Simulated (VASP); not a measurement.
# TaSeO in VASP: notebook, part 2 of 2

VASP 6.6.1. Earlier steps stand in the parts before.

### Step 3. Single point, PBE, collinear spin

The input, INCAR:

```
SYSTEM = TaSeO
PREC = Accurate ; ENCUT = 520
EDIFF = 1E-6 ; ISMEAR = 0
SIGMA = 0.1 ; LREAL = .False.
LASPH = .True. ; NELM = 200
ALGO = Normal ; ISIF = 2
LWAVE = .False. ; LCHARG = .True.
ISPIN = 2 ; MAGMOM = 1 0 0
LORBIT = 11 ; LMAXMIX = 4
LDIPOL = .True. ; IDIPOL = 3
DIPOL = 0.5 0.5 0.500 ; GGA = PE
LELF = .True. ; LVHAR = .True.
LVACPOTAV = .True. ; NBANDS = 22
GGA_COMPAT = .False. ; NELMDL = -8
```

The input, KPOINTS:

```
regular mesh
0
Gamma
  6 6 1
  0 0 0
```

The input, POSCAR:

```
TaSeO
1.0
    5.5498120000      0.0000000000      0.0000000000
   -2.7749060000      4.8062780000      0.0000000000
    0.0000000000      0.0000000000     14.0000000000
Ta Se O
1 1 1
Direct
    0.0000000000      0.0000000000      0.5000000000
    0.6666666700      0.3333333300      0.5000000000
    0.3333333300      0.6666666700      0.5000000000
```

Potentials or basis: VASP PAW PBE potentials, release 64 (Ta_pv, Se, O).

Run with:

```console
cat potpaw_PBE.64/Ta_pv/POTCAR potpaw_PBE.64/Se/POTCAR potpaw_PBE.64/O/POTCAR > POTCAR
mpirun -np 1 vasp_std > vasp.out
```

OUTCAR:

```text
SYSTEM = TaSeO
   PREC = Accurate
   ENCUT = 520
   EDIFF = 1E-6
   ISMEAR = 0
   LREAL = .False.
   LASPH = .True.
   NELM = 200
   ISIF = 2
   ISPIN = 2
   LORBIT = 11
   GGA = PE
   NELMDL = -8

 ion  position               nearest neighbor table
   1  0.000  0.000  0.500-
   2  0.667  0.333  0.500-
   3  0.333  0.667  0.500-

  LATTYP: Found a hexagonal cell.
 ALAT       =     5.5498120000
 C/A-ratio  =     2.5226079730

  Lattice vectors:

 A1 = (   5.5498120000,   0.0000000000,   0.0000000000)
 A2 = (  -2.7749060000,   4.8062780000,   0.0000000000)
 A3 = (   0.0000000000,   0.0000000000,  14.0000000000)

Analysis of symmetry for initial positions (statically):
=====================================================================
 Subroutine PRICEL returns:
 Original cell was already a primitive cell.

 Routine SETGRP: Setting up the symmetry group for a
 hexagonal supercell.

 Subroutine GETGRP returns: Found 12 space group operations
[... 527 lines left out ...]

------------------------ aborting loop because EDIFF is reached ----------------------------------------

  FORCE on cell =-STRESS in cart. coord.  units (eV):
  Direction    XX          YY          ZZ          XY          YZ          ZX
  --------------------------------------------------------------------------------------
  -------------------------------------------------------------------------------------
  Total      -15.5448594    -15.5448583     -0.0304924      0.0000000      0.0000000     -0.0000000
  in kB      -66.6932969    -66.6932919     -0.1308240      0.0000000      0.0000000     -0.0000000
  external PRESSURE =     -44.5058043 kB  Pullay stress =       0.0000000 kB

 VOLUME and BASIS-vectors are now :
 -----------------------------------------------------------------------------
  energy-cutoff  :      520.00
  volume of cell :      373.44
      direct lattice vectors                 reciprocal lattice vectors
     5.549812000  0.000000000  0.000000000     0.180186284  0.104030603  0.000000000
    -2.774906000  4.806278000  0.000000000     0.000000000  0.208061207  0.000000000
     0.000000000  0.000000000 14.000000000     0.000000000  0.000000000  0.071428571

 POSITION                                       TOTAL-FORCE (eV/Angst)
 -----------------------------------------------------------------------------------
      0.00000      0.00000      7.00000        -0.000000      0.000000      0.000000
      2.77491      1.60209      7.00000        -0.000000      0.000000      0.000000
     -0.00000      3.20419      7.00000         0.000000     -0.000000      0.000000
 -----------------------------------------------------------------------------------
    total drift:                                0.000025     -0.000014      0.000000

  FREE ENERGIE OF THE ION-ELECTRON SYSTEM (eV)
  ---------------------------------------------------
  free  energy   TOTEN  =       -13.7691589252 eV

  energy  without entropy=      -13.7313788153  energy(sigma->0) =      -13.75026887

 vacuum level on the upper side and lower side of the slab         1.334         1.334

 total charge

# of ion       s       p       d       tot
------------------------------------------
    1        0.280   5.963   1.990   8.233
    2        1.482   2.109   0.011   3.602
    3        1.601   3.071   0.000   4.672
--------------------------------------------------
tot          3.363  11.143   2.001  16.507

 magnetization (x)

# of ion       s       p       d       tot
------------------------------------------
    1        0.109   0.004   1.349   1.462
    2       -0.004  -0.217   0.001  -0.219
    3        0.001   0.021   0.000   0.022
--------------------------------------------------
tot          0.106  -0.191   1.350   1.266
```

OSZICAR:

```text
N       E                     dE             d eps       ncg     rms          rms(c)
DAV:   1     0.111385657092E+03    0.11139E+03   -0.91533E+03   752   0.727E+02
DAV:   2    -0.130188107343E+00   -0.11152E+03   -0.10659E+03   912   0.144E+02
[... 50 lines left out ...]
DAV:  53    -0.137691431497E+02    0.15172E-04   -0.19366E-05   724   0.163E-02    0.377E-02
DAV:  54    -0.137691563781E+02   -0.13228E-04   -0.48946E-05   720   0.189E-02    0.171E-02
DAV:  55    -0.137691598066E+02   -0.34285E-05   -0.10016E-05   666   0.120E-02    0.101E-02
DAV:  56    -0.137691579949E+02    0.18118E-05   -0.33125E-06   522   0.707E-03    0.723E-03
DAV:  57    -0.137691593894E+02   -0.13945E-05   -0.15041E-06   464   0.474E-03    0.777E-03
DAV:  58    -0.137691589252E+02    0.46412E-06   -0.96170E-07   468   0.373E-03
   1 F= -.13769159E+02 E0= -.13750269E+02  d E =-.377801E-01  mag=     1.8556
```

It took 9.5 min on 1 thread of Intel Xeon 8259CL, shared host; peak memory 0.69 GiB.

What came out:

* Free energy: -13.7692 eV
* Net moment: 1.86 μB per cell
* Site moments: Ta +1.46; Se -0.22; O +0.02 μB
* Valence electrons inside the program's atomic spheres: Ta 8.23; Se 3.60; O 4.67

Levels at points of the mesh, in eV from the Fermi level:
Spin up:
```tsv
k point	band 9	band 10	band 11	band 12	band 13	band 14	band 15	band 16	band 17	band 18
(0.00, 0.00, 0.00)	-0.84	-0.27	-0.27	-0.22	-0.02	-0.02	0.38	1.80	1.80	4.08
(0.50, 0.00, 0.00)	-0.77	-0.60	-0.60	-0.25	-0.06	0.29	0.64	1.74	2.60	3.78
```
Spin down:
```
           k point  band 7  band 8  band 9  band 10  band 11  band 12  band 13  band 14
(0.00, 0.00, 0.00)   -2.27   -1.14   -0.48    -0.48     0.16     0.77     1.39     1.39
(0.50, 0.00, 0.00)   -2.09   -1.06   -0.61    -0.51    -0.09     1.14     1.35     1.63
```

Caveat: spin-orbit coupling is left out, which moves the levels of the heavy elements.

### Step 4. Single point, PBE, collinear spin

This run uses another cell than the first one.

The input, INCAR:

```
  PREC = Accurate
  ENCUT = 520
  EDIFF = 1E-6
  ISMEAR = 0
  SIGMA = 0.1
  LREAL = False
  LASPH = True
  NELM = 200
  ALGO = Normal
  ISIF = 2
  LWAVE = False
  LCHARG = True
  ISPIN = 2
  MAGMOM = 1 0 0
  LORBIT = 11
  LMAXMIX = 4
  LDIPOL = True
  IDIPOL = 3
  DIPOL = 0.5 0.5 0.294
  GGA = PE
  LELF = True
  LVHAR = True
  LVACPOTAV = True
  NBANDS = 22
  GGA_COMPAT = False
  NELMDL = -8
```

The input, KPOINTS:

```
regular mesh
0
Gamma
  6 6 1
```

The input, POSCAR:

```
TaSeO
1.0
    4.3075142165      0.0000000000      0.0000000000
   -2.1537571083      3.7304167387      0.0000000000
    0.0000000000      0.0000000000     23.8000000000
Ta Se O
1 1 1
Direct
    0.0000000000      0.0000000000      0.2941176471
    0.6666666667      0.3333333333      0.2941176471
    0.3333333333      0.6666666667      0.2941176471
```

Potentials or basis: VASP PAW PBE potentials, release 64 (Ta_pv, Se, O).

Run with:

```console
cat potpaw_PBE.64/Ta_pv/POTCAR potpaw_PBE.64/Se/POTCAR potpaw_PBE.64/O/POTCAR > POTCAR
mpirun -np 1 vasp_std > vasp.out
```

OUTCAR:

```text
PREC = Accurate
   ENCUT = 520
   EDIFF = 1E-6
   ISMEAR = 0
   LREAL = False
   LASPH = True
   NELM = 200
   ISIF = 2
   ISPIN = 2
   LORBIT = 11
   GGA = PE
   NELMDL = -8

 ion  position               nearest neighbor table
   1  0.000  0.000  0.294-   2 2.49   3 2.49   2 2.49   3 2.49   2 2.49   3 2.49
   2  0.667  0.333  0.294-   1 2.49   1 2.49   1 2.49
   3  0.333  0.667  0.294-   1 2.49   1 2.49   1 2.49

  LATTYP: Found a hexagonal cell.
 ALAT       =     4.3075142165
 C/A-ratio  =     5.5252284273

  Lattice vectors:

 A1 = (   4.3075142165,   0.0000000000,   0.0000000000)
 A2 = (  -2.1537571083,   3.7304167387,   0.0000000000)
 A3 = (   0.0000000000,   0.0000000000,  23.8000000000)

Analysis of symmetry for initial positions (statically):
=====================================================================
 Subroutine PRICEL returns:
 Original cell was already a primitive cell.

 Routine SETGRP: Setting up the symmetry group for a
 hexagonal supercell.

 Subroutine GETGRP returns: Found 12 space group operations
 (whereof  6 operations were pure point group operations)
 out of a pool of 24 trial point group operations.

The static configuration has the point symmetry C_3v.
 The point group associated with its full space group is D_3h.

Analysis of symmetry for dynamics (positions and initial velocities):
=====================================================================
 Subroutine PRICEL returns:
 Original cell was already a primitive cell.

 Routine SETGRP: Setting up the symmetry group for a
 hexagonal supercell.

 Subroutine GETGRP returns: Found 12 space group operations
 (whereof  6 operations were pure point group operations)
 out of a pool of 24 trial point group operations.

The dynamic configuration has the point symmetry C_3v.
 The point group associated with its full space group is D_3h.

Analysis of structural, dynamic, and magnetic symmetry:
[... 145 lines left out ...]

  energy without entropy =      -19.94501097  energy(sigma->0) =      -19.94836990

 E-fermi :  -3.3610     XC(G=0):  -1.9694

 val. band max:       -3.3910540027   @ k =   0.5000  -0.0000   0.0000
 cond. band min:      -3.3286640651   @ k =   0.3333   0.0000   0.0000
 fundamental gap:      0.0623899375
 Fermi energy:        -3.3610057591

 spin component 1

 k-point     1 :       0.0000    0.0000    0.0000
  band No.  band energies     occupation
      1     -39.3200      1.00000
      2     -38.9045      1.00000
      3     -38.9045      1.00000
      4     -20.9561      1.00000
      5     -15.8152      1.00000
      6      -9.2687      1.00000
[... 164 lines left out ...]
     21       4.0297      0.00000
     22       4.2671      0.00000
 Fermi energy:        -3.3610057591

 spin component 2

 k-point     1 :       0.0000    0.0000    0.0000
  band No.  band energies     occupation
      1     -38.5789      1.00000
      2     -38.5789      1.00000
      3     -38.5097      1.00000
      4     -21.0490      1.00000
      5     -15.8714      1.00000
      6      -9.2323      1.00000
[... 164 lines left out ...]
     21       4.2269      0.00000
     22       4.4372      0.00000

------------------------ aborting loop because EDIFF is reached ----------------------------------------

 vacuum level on the upper side and lower side of the slab       (xc-potential included)        -0.090        -0.091

  FORCE on cell =-STRESS in cart. coord.  units (eV):
  Direction    XX          YY          ZZ          XY          YZ          ZX
  --------------------------------------------------------------------------------------
  -------------------------------------------------------------------------------------
  Total       -0.0147009     -0.0147009     -0.0280842      0.0000000      0.0000000      0.0000000
  in kB       -0.0615876     -0.0615876     -0.1176555      0.0000000      0.0000000      0.0000000
  external PRESSURE =      -0.0802769 kB  Pullay stress =       0.0000000 kB

 VOLUME and BASIS-vectors are now :
 -----------------------------------------------------------------------------
  energy-cutoff  :      520.00
  volume of cell :      382.44
      direct lattice vectors                 reciprocal lattice vectors
     4.307514217  0.000000000  0.000000000     0.232152455  0.134033282  0.000000000
    -2.153757108  3.730416739  0.000000000     0.000000000  0.268066565  0.000000000
     0.000000000  0.000000000 23.800000000     0.000000000  0.000000000  0.042016807

 POSITION                                       TOTAL-FORCE (eV/Angst)
 -----------------------------------------------------------------------------------
      0.00000      0.00000      7.00000         0.000000      0.000000      0.000000
      2.15376      1.24347      7.00000        -0.000000      0.000000      0.000000
     -0.00000      2.48694      7.00000         0.000000     -0.000000     -0.000000
 -----------------------------------------------------------------------------------
    total drift:                               -0.000001      0.000000     -0.000071

  FREE ENERGIE OF THE ION-ELECTRON SYSTEM (eV)
  ---------------------------------------------------
  free  energy   TOTEN  =       -19.9517288182 eV

  energy  without entropy=      -19.9450109744  energy(sigma->0) =      -19.94836990

 vacuum level on the upper side and lower side of the slab         1.223         1.223

 total charge

# of ion       s       p       d       tot
------------------------------------------
    1        0.322   6.115   2.143   8.580
    2        1.467   2.427   0.085   3.979
    3        1.595   3.264   0.000   4.859
--------------------------------------------------
tot          3.384  11.806   2.228  17.418

 magnetization (x)

# of ion       s       p       d       tot
------------------------------------------
    1        0.070   0.004   0.696   0.770
    2       -0.001  -0.051   0.005  -0.046
    3       -0.001  -0.064   0.000  -0.064
--------------------------------------------------
tot          0.069  -0.111   0.702   0.660
```

stdout:

```text
POSCAR found type information on POSCAR TaSeO
 POSCAR found :  3 types and       3 ions
 scaLAPACK will be used
 LDA part: xc-table for (Slater+PW92), standard interpolation
 POSCAR, INCAR and KPOINTS ok, starting setup
 FFT: planning ... GRIDC
 FFT: planning ... GRID_SOFT
 FFT: planning ... GRID
 WAVECAR not read
 entering main loop
```

It took 4.5 min on 1 thread of Intel Xeon 8259CL, shared host; peak memory 0.65 GiB.

Results:

```yaml
Free_energy: -19.9517 eV
Net_moment: 1.11 μB per cell
Site_moments: Ta +0.77; Se -0.05; O -0.06 μB
Valence_electrons_inside_the_program's_atomic_spheres: Ta 8.58; Se 3.98; O 4.86
Work_function_of_the_upper_face: 4.58 eV
Work_function_of_the_lower_face: 4.58 eV
```

Caveat: spin-orbit coupling is left out, which moves the levels of the heavy elements.

### Step 5. Single point, PBE, collinear spin

This run uses another cell than the first one.

The input, INCAR:

```
ALGO     = Normal         # electronic algorithm
DIPOL    = 0.5 0.5 0.294
EDIFF    = 1E-6           # SCF threshold, eV
ENCUT    = 520            # plane-wave cutoff, eV
GGA      = PE             # functional
GGA_COMPAT= F            
IDIPOL   = 3            
ISIF     = 2              # what is computed and relaxed
ISMEAR   = 0              # smearing method
ISPIN    = 2              # spin polarisation
LASPH    = T              # aspherical terms in the spheres
LCHARG   = F              # write CHGCAR
LDIPOL   = T            
LMAXMIX  = 4              # l up to which the mixer works
LORBIT   = 11             # projections on sites
LREAL    = F              # projectors in reciprocal space
LWAVE    = F              # write WAVECAR
MAGMOM   = 0.64 0 0       # initial moments
NBANDS   = 22             # bands
NELM     = 200            # most SCF steps
NELMDL   = -8           
PREC     = Accurate       # precision mode
SIGMA    = 0.1            # smearing width, eV
```

The input, KPOINTS:

```
k-points
0
Gamma
  12 12 1
```

The input, POSCAR:

```
TaSeO
1.0
    4.3061497261      0.0000000000      0.0000000000
   -2.1530748631      3.7292350552      0.0000000000
    0.0000000000      0.0000000000     23.8000000000
Ta Se O
1 1 1
Direct
    0.0000000000      0.0000000000      0.2941176471
    0.6666666667      0.3333333333      0.2941176471
    0.3333333333      0.6666666667      0.2941176471
```

Run with:

```console
cat potpaw_PBE.64/Ta_pv/POTCAR potpaw_PBE.64/Se/POTCAR potpaw_PBE.64/O/POTCAR > POTCAR
mpirun -np 1 vasp_std > vasp.out
```

It took 11 min on 1 thread of Intel Xeon 8259CL, shared host; peak memory 0.77 GiB.

It converged, with:

```
Free energy                                           : -19.9163 eV
Net moment                                            : 1.11 μB per cell
Site moments                                          : Ta +0.79; Se -0.05; O -0.08 μB
Valence electrons inside the program's atomic spheres : Ta 8.58; Se 3.98; O 4.86
```

Levels at points of the mesh, in eV from the Fermi level:
Spin up:
| k point | band 8 | band 9 | band 10 | band 11 | band 12 | band 13 | band 14 | band 15 | band 16 | band 17 |
| --- | --- | --- | --- | --- | --- | --- | --- | --- | --- | --- |
| (0.00, 0.00, 0.00) | -3.79 | -1.12 | -0.91 | -0.91 | -0.50 | 0.15 | 0.15 | 3.66 | 3.75 | 4.54 |
| (0.50, 0.00, 0.00) | -3.70 | -2.27 | -1.77 | -1.01 | -0.64 | -0.11 | 1.47 | 2.19 | 3.99 | 4.91 |
Spin down:
| k point | band 7 | band 8 | band 9 | band 10 | band 11 | band 12 | band 13 | band 14 | band 15 | band 16 |
| --- | --- | --- | --- | --- | --- | --- | --- | --- | --- | --- |
| (0.00, 0.00, 0.00) | -5.97 | -3.80 | -0.94 | -0.94 | -0.64 | 0.57 | 0.87 | 0.87 | 4.08 | 4.22 |
| (0.50, 0.00, 0.00) | -4.87 | -3.59 | -2.16 | -1.87 | -0.96 | 0.58 | 1.17 | 1.72 | 2.72 | 4.90 |

Caveat: spin-orbit coupling is left out, which moves the levels of the heavy elements.

### Step 6. Summary

```tsv
cell	k mesh	gap on the mesh (eV)	moment (μB)
a = 5.550, b = 5.550, c = 14.000 Å, angles 90.0, 90.0, 120.0°, 3 atoms	6 × 6 × 1	none	1.86
a = 4.308, b = 4.308, c = 23.800 Å, angles 90.0, 90.0, 120.0°, 3 atoms	6 × 6 × 1	none	1.11
a = 4.306, b = 4.306, c = 23.800 Å, angles 90.0, 90.0, 120.0°, 3 atoms	12 × 12 × 1	none	1.11
```

Alike in all rows: task single point; level PBE; potentials or basis VASP PAW PBE potentials, release 64 (Ta_pv, Se, O); spin collinear; cutoff (eV) 520; smearing gaussian 0.1 eV.

Caveats: spin-orbit coupling is left out, which moves the levels of the heavy elements.

Total energies depend on the potentials used, so only differences within one code and one set of settings carry meaning.

The gap in the log of VASP goes by the Fermi energy; the results here count the filled bands.